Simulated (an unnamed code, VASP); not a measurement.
**One calculation of SiGe, two programs**

```
Ge Si
1.0
     4.00410    0.00000    0.00000
    -2.00205    3.38307    0.00000
     0.00000    0.00000    6.44781
Ge Si
2 2
Direct
  0.33202 0.66404 0.99969
  0.66798 0.33596 0.49969
  0.33241 0.66481 0.37531
  0.66759 0.33519 0.87531
```

Change from the starting cell: uniaxial_x strain +2.5%.

Alike in both runs: task single point; functional r2SCAN; k mesh 12 × 12 × 4; no spin polarisation.

|  | VASP | unnamed code |
| --- | --- | --- |
| version | VASP 6.6.1 | unnamed code |
| potentials or method | VASP PAW PBE potentials, release 64 (Ge_d, Si) | plane waves, PAW |
| plane-wave cutoff (eV) | 520 | 500 |
| occupations | gaussian, width 0.01 eV | fixed |
| valence electrons in the cell | 36 | 36 |

```tsv
	VASP	unnamed code	unnamed code less VASP
gap on the k mesh at the Fermi level (eV)	0.35	0.35	+0.001
pressure (GPa)	-2.0	-2.0	+0.03
traceless stress, the component that is largest in VASP (GPa)	-2.33	-2.33	+0.002
```

VASP's potentials were made for PBE, not for r2SCAN.
